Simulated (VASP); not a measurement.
# Ti4Se (I-43m) in VASP: relaxation of cell and atoms with PBE

Aim: the relaxation of cell and atoms of Ti4Se with PBE.

Program: VASP 6.6.1. These are calculated values, not measurements. Logs are shortened: lines on timing, memory, paths and dates and some standing lists are left out, and cuts for length are marked.

### Step 1. The cell of the first run

The structure is cubic, space group I-43m (No. 217). The conventional cell has a = 5.987 Å, b = 5.987 Å, c = 5.987 Å, α = 90.00°, β = 90.00°, γ = 90.00°. Within 2.4 Å of Ti (site symmetry 3m) lie 1 Se at 1.81 Å. Se (site symmetry -43m) has 4 Ti at 1.81 Å within 2.4 Å.

The cell was generated, and may not be a known phase.

### Step 2. Relaxation of cell and atoms, PBE, collinear spin

INCAR

```
SYSTEM = Ti4Se
PREC = Accurate
ENCUT = 600
EDIFF = 1E-6
ISMEAR = 0
SIGMA = 0.1
LREAL = .FALSE.
LASPH = .TRUE.
NELM = 150
ALGO = Normal
ISIF = 3
LWAVE = .FALSE.
LCHARG = .FALSE.
ISPIN = 2
MAGMOM = 1 1 -1 -1 0
LORBIT = 11
LMAXMIX = 4
GGA = PE
IBRION = 2
NSW = 90
EDIFFG = -0.04
```

KPOINTS

```
Automatic mesh
0
G
  4 4 4
  0 0 0
```

POSCAR

```
Ti4Se
1.0
   -2.9933570500      2.9933570500      2.9933570500
    2.9933570500     -2.9933570500      2.9933570500
    2.9933570500      2.9933570500     -2.9933570500
Ti Se
4 1
Direct
    0.3495999900      0.3495999900      0.3495999900
    0.6504000100      0.0000000000      0.0000000000
    0.0000000000      0.0000000000      0.6504000100
    0.0000000000      0.6504000100      0.0000000000
    0.0000000000      0.0000000000      0.0000000000
```

Potentials or basis: VASP PAW PBE potentials, release 64 (Ti_sv, Se).

Command:

```bash
$ cat potpaw_PBE.64/Ti_sv/POTCAR potpaw_PBE.64/Se/POTCAR > POTCAR
$ mpirun -np 1 vasp_std > vasp.out
```

OUTCAR:

```text
SYSTEM = Ti4Se
   PREC = Accurate
   ENCUT = 600
   EDIFF = 1E-6
   ISMEAR = 0
   LREAL = .FALSE.
   LASPH = .TRUE.
   NELM = 150
   ISIF = 3
   ISPIN = 2
   LORBIT = 11
   GGA = PE
   IBRION = 2
   NSW = 90
   EDIFFG = -0.04

 ion  position               nearest neighbor table
   1  0.350  0.350  0.350-   5 1.81
   2  0.650  0.000  0.000-   5 1.81
   3  0.000  0.000  0.650-   5 1.81
   4  0.000  0.650  0.000-   5 1.81
   5  0.000  0.000  0.000-   1 1.81   2 1.81   3 1.81   4 1.81

  LATTYP: Found a body centered cubic cell.
 ALAT       =     5.9867141000

  Lattice vectors:

 A1 = (  -2.9933570500,   2.9933570500,   2.9933570500)
 A2 = (   2.9933570500,  -2.9933570500,   2.9933570500)
 A3 = (   2.9933570500,   2.9933570500,  -2.9933570500)

Analysis of symmetry for initial positions (statically):
=====================================================================
 Subroutine PRICEL returns:
 Original cell was already a primitive cell.

 Routine SETGRP: Setting up the symmetry group for a
 body centered cubic supercell.

 Subroutine GETGRP returns: Found 24 space group operations
 (whereof 24 operations were pure point group operations)
 out of a pool of 48 trial point group operations.

The static configuration has the point symmetry T_d .

Analysis of symmetry for dynamics (positions and initial velocities):
=====================================================================
 Subroutine PRICEL returns:
 Original cell was already a primitive cell.

 Routine SETGRP: Setting up the symmetry group for a
 body centered cubic supercell.

 Subroutine GETGRP returns: Found 24 space group operations
 (whereof 24 operations were pure point group operations)
 out of a pool of 48 trial point group operations.

The dynamic configuration has the point symmetry T_d .

Analysis of structural, dynamic, and magnetic symmetry:
=====================================================================
 Subroutine PRICEL returns:
 Original cell was already a primitive cell.

 Routine SETGRP: Setting up the symmetry group for a
 body centered cubic supercell.

 Subroutine GETGRP returns: Found  8 space group operations
 (whereof  8 operations were pure point group operations)
 out of a pool of 48 trial point group operations.

The overall configuration has the point symmetry D_2d.

 Subroutine INISYM returns: Found  8 space group operations
 (whereof  8 operations are pure point group operations),
 and found     1 'primitive' translations

----------------------------------------------------------------------------------------

                                     Primitive cell

  volume of cell :     107.2841

  direct lattice vectors                    reciprocal lattice vectors
    -2.993357050  2.993357050  2.993357050     0.000000000  0.167036538  0.167036538
     2.993357050 -2.993357050  2.993357050     0.167036538  0.000000000  0.167036538
     2.993357050  2.993357050 -2.993357050     0.167036538  0.167036538  0.000000000

  length of vectors
     5.184646496  5.184646496  5.184646496     0.236225338  0.236225338  0.236225338

  position of ions in fractional coordinates (direct lattice)
     0.349599990  0.349599990  0.349599990
     0.650400010  0.000000000  0.000000000
     0.000000000  0.000000000  0.650400010
     0.000000000  0.650400010  0.000000000
     0.000000000  0.000000000  0.000000000

  ion indices of the primitive-cell ions
   primitive index   ion index
                 1           1
                 2           2
[... 47 lines left out ...]
   total plane-waves  NPLWV =  74088
   dimension x,y,z NGX =    42 NGY =   42 NGZ =   42
   dimension x,y,z NGXF=    84 NGYF=   84 NGZF=   84
   ions per type =               4   1
   NGX,Y,Z   is equivalent  to a cutoff of  13.47, 13.47, 13.47 a.u.
   NGXF,Y,Z  is equivalent  to a cutoff of  26.93, 26.93, 26.93 a.u.
 SYSTEM =  Ti4Se
   PREC   = accura    normal or accurate (medium, high low for compatibility)
   ISTART =      0    job   : 0-new  1-cont  2-samecut
   ICHARG =      2    charge: 1-file 2-atom 10-const
   ISPIN  =      2    spin polarized calculation?
   LNONCOLLINEAR =      F non collinear calculations
   LSORBIT =      F    spin-orbit coupling
   LASPH  =      T    aspherical Exc in radial PAW
   ENCUT  =  600.0 eV  44.10 Ry    6.64 a.u.  10.36 10.36 10.36*2*pi/ulx,y,z
   NELM   =    150;   NELMIN=  2; NELMDL= -5     # of ELM steps
   EDIFF  = 0.1E-05   stopping-criterion for ELM
   LREAL  =      F    real-space projection
   EDIFFG = -.4E-01   stopping-criterion for IOM
   NSW    =     90    number of steps for IOM
   IBRION =      2    ionic relax: 0-MD 1-quasi-New 2-CG
   NFREE  =      1    steps in history (QN), initial steepest desc. (CG)
   ISIF   =      3    stress and relaxation
   ISYM   =      2    0-nonsym 1-usesym 2-fastsym
   POTIM  = 0.5000    time-step for ionic-motion
   TEBEG  =    0.0;   TEEND  =   0.0 temperature during run
   PSTRESS=    0.0 pullay stress
   NELECT =      54.0000    total number of electrons
   NUPDOWN=      -1.0000    fix difference up-down
   EMIN   =  10.00;   EMAX   =-10.00  energy-range for DOS
   EFERMI =   0.00;   METHOD = LEGACY
   ISMEAR =     0;   SIGMA  =   0.10  broadening in eV -4-tet -1-fermi 0-gaus
   EFERMI_NEDOS =   21; number of points for ismear=-14 and -15
   IALGO  =     38    algorithm
   IMIX   =      4    mixing-type and parameters
     AMIX     =   0.40;   BMIX     =  1.00
     AMIX_MAG =   1.60;   BMIX_MAG =  1.00
  volume/ion in A,a.u.               =      21.46       144.80
  Fermi-wavevector in a.u.,A,eV,Ry     =   1.302250  2.460895 23.073495  1.695854
  Thomas-Fermi vector in A             =   2.433330
   LORBIT       =     11    0 simple, 1 ext, 2 COOP (PROOUT), +10 PAW based schemes
   GGA     = PE    functional components
   LHFCALC =     F    Hartree Fock is set to
   AEXX    =    0.0000 exact exchange contribution
   IVDW    =     0    specifies the selected vdW correction
   LEPSILON=     F    determine dielectric tensor
   LRPA    =     F    only Hartree local field effects (RPA)
 conjugate gradient relaxation of ions
 spin polarized calculation
 Gauss-broadening in eV      SIGMA  =   0.10
  energy-cutoff  :      600.00
  volume of cell :      107.28
 maximum number of plane-waves:      3604
 NGX is ok and might be reduce to    42

--------------------------------------- Ionic step        1  -------------------------------------------

 number of electron      53.9999998 magnetization       0.0000000

 number of electron      53.9999998 magnetization      -0.0000000

 Free energy of the ion-electron system (eV)
  ---------------------------------------------------
  ext. energy  EPLUGINS =         0.00000000
  ---------------------------------------------------
  free energy    TOTEN  =       -14.08505870 eV

  energy without entropy =      -14.01551216  energy(sigma->0) =      -14.05028543

------------------------ aborting loop because EDIFF is reached ----------------------------------------

  FORCE on cell =-STRESS in cart. coord.  units (eV):
  Direction    XX          YY          ZZ          XY          YZ          ZX
  --------------------------------------------------------------------------------------
  -------------------------------------------------------------------------------------
  Total       41.9833206     41.9831441     41.9831441     -0.0000000      0.0000000      0.0000000
  in kB      626.9772861    626.9746503    626.9746503     -0.0000000      0.0000000      0.0000000
  external PRESSURE =     626.9755289 kB  Pullay stress =       0.0000000 kB
[... 28 lines left out ...]
 number of electron      53.9999962 magnetization      -0.0000000

 number of electron      53.9999962 magnetization       0.0000000

------------------------ aborting loop EDIFF was not reached (unconverged)  ----------------------------

  FORCE on cell =-STRESS in cart. coord.  units (eV):
  Direction    XX          YY          ZZ          XY          YZ          ZX
  --------------------------------------------------------------------------------------
  -------------------------------------------------------------------------------------
  Total      -12.2298742    -11.4870633    -11.4870633      0.0000000      0.0000000     -0.0000000
  in kB      -65.8411420    -61.8421216    -61.8421216      0.0000000      0.0000000     -0.0000000
  external PRESSURE =     -63.1751284 kB  Pullay stress =       0.0000000 kB
[... 28 lines left out ...]
 number of electron      54.0000020 magnetization      -0.0000000

 number of electron      54.0000020 magnetization       0.0000000

------------------------ aborting loop EDIFF was not reached (unconverged)  ----------------------------

  FORCE on cell =-STRESS in cart. coord.  units (eV):
  Direction    XX          YY          ZZ          XY          YZ          ZX
  --------------------------------------------------------------------------------------
  -------------------------------------------------------------------------------------
  Total      -13.6646703    -15.0104098    -15.0104098      0.0000000      0.0000000      0.0000000
  in kB      -79.9275612    -87.7990774    -87.7990774      0.0000000      0.0000000      0.0000000
  external PRESSURE =     -85.1752387 kB  Pullay stress =       0.0000000 kB
[... 1867 lines left out ...]
     31       5.6309      0.00000
     32       5.8985      0.00000

[... ionic steps 4 to 17 ...]

--------------------------------------- Ionic step       18  -------------------------------------------

 number of electron      54.0000009 magnetization       0.0000000

 number of electron      54.0000009 magnetization      -0.0000000
[... 79 lines left out ...]
 number of electron      54.0000013 magnetization       0.0000000

 number of electron      54.0000013 magnetization      -0.0000000

 Free energy of the ion-electron system (eV)
  ---------------------------------------------------
  ext. energy  EPLUGINS =         0.00000000
  ---------------------------------------------------
  free energy    TOTEN  =       -33.88538006 eV

  energy without entropy =      -33.85098468  energy(sigma->0) =      -33.86818237

 E-fermi :   7.0178     XC(G=0): -10.7491

 val. band max:        7.0151900363   @ k =   0.0000   0.2500   0.0000
 cond. band min:       7.1869624878   @ k =   0.5000   0.0000   0.0000
 fundamental gap:      0.1717724515
 Fermi energy:         7.0177673208
[... 945 lines left out ...]
  FREE ENERGIE OF THE ION-ELECTRON SYSTEM (eV)
  ---------------------------------------------------
  free  energy   TOTEN  =       -33.8853800639 eV

  energy  without entropy=      -33.8509846842  energy(sigma->0) =      -33.86818237

 reached required accuracy - stopping structural energy minimisation

 total charge

# of ion       s       p       d       tot
------------------------------------------
    1        2.196   6.080   1.996  10.272
    2        2.196   6.080   1.996  10.272
    3        2.196   6.080   1.996  10.272
    4        2.196   6.080   1.996  10.272
    5        1.426   2.548   0.151   4.126
--------------------------------------------------
tot         10.209  26.868   8.136  45.212

 magnetization (x)

# of ion       s       p       d       tot
------------------------------------------
    1       -0.000  -0.000  -0.000  -0.000
    2       -0.000  -0.000  -0.000  -0.000
    3        0.000   0.000   0.000   0.000
    4        0.000   0.000   0.000   0.000
    5        0.000   0.000   0.000   0.000
--------------------------------------------------
tot          0.000   0.000   0.000   0.000
```

Wall time 2.8 h (1 thread of Intel Xeon 8259CL, shared host); peak memory 0.4 GiB.

What came out:

* Free energy: -33.8854 eV
* Relaxed volume: 19.44 Å³/atom
* Relaxed cell: a = 5.017 Å, b = 5.017 Å, c = 5.017 Å, α = 109.25°, β = 109.58°, γ = 109.58°
* Space group after relaxing (to 0.1 Å): Im-3m (No. 229)
* Energy gained by relaxing: 3960.1 meV/atom
* Ionic steps: 20
* Pressure after relaxing: 0.2 GPa
* Largest force after relaxing: 0.018 eV/Å
* Band gap on the k mesh: zero (filled and empty bands overlap)
* Net moment: 0.00 μB per cell
* Valence electrons inside the program's atomic spheres: Ti 10.27; Se 4.13

Forces in eV/Å, atoms in the order of the input:
```
Ti  -0.011  0.010  0.010
Ti  -0.011 -0.010 -0.010
Ti   0.011 -0.010  0.010
Ti   0.011  0.010 -0.010
Se   0.000  0.000  0.000
```

Stress tensor (GPa, compression positive):
```
-0.06  0.00  0.00
 0.00  0.26  0.00
 0.00  0.00  0.26
```

The path:
| step | energy change (eV) | largest force (eV/Å) | pressure (GPa) | volume (Å³) |
| --- | --- | --- | --- | --- |
| 1 | 0.0000 | 19.6350 | 62.70 | 107.28 |
| 2 | -4.7274 | 0.3058 | -6.32 | 297.60 |
| 3 | -6.0391 | 0.2375 | -8.52 | 273.91 |
| 4 | -7.4492 | 0.0587 | -10.12 | 248.69 |
| 5 | -14.4123 | 0.3157 | -11.35 | 168.21 |
| 6 | -15.4054 | 2.4335 | -4.20 | 135.47 |
| 7 | -15.4960 | 1.5568 | -7.60 | 143.83 |
| 8 | -15.5079 | 1.8115 | -6.67 | 141.05 |
| 9 | -16.8973 | 2.2986 | -6.08 | 123.71 |
| 10 | -18.3639 | 1.5158 | 28.63 | 80.30 |
| 11 | -18.6278 | 3.0397 | 2.16 | 99.85 |
| 12 | -18.9237 | 2.7574 | 9.52 | 91.72 |
| 13 | -19.4935 | 1.0923 | 9.22 | 90.16 |
| 14 | -19.5622 | 0.2354 | 9.96 | 89.38 |
| 15 | -19.7663 | 0.2060 | 3.15 | 94.47 |
| 16 | -19.7944 | 0.1885 | -0.31 | 97.71 |
| 17 | -19.7947 | 0.1900 | -0.05 | 97.42 |
| 18 | -19.7946 | 0.1909 | 0.12 | 97.26 |
| 19 | -19.7973 | 0.1352 | 0.12 | 97.24 |
| 20 | -19.8003 | 0.0178 | 0.15 | 97.20 |

Final structure:
```
Ti Se
1.0
    -2.90432    2.89262    2.89262
     2.90432   -2.89262    2.89262
     2.90432    2.89262   -2.89262
Ti Se
4 1
Direct
  0.50043 0.49967 0.49967
  0.49957 0.99924 0.99924
  0.00000 0.00076 0.50033
  0.00000 0.50033 0.00076
  0.00000 0.00000 0.00000
```

Caveat: the k points lie up to 0.38 Å⁻¹ apart in the final cell, too coarse for converged energies and pressures of a metal.

The gap in the log of VASP goes by the Fermi energy; the results here count the filled bands.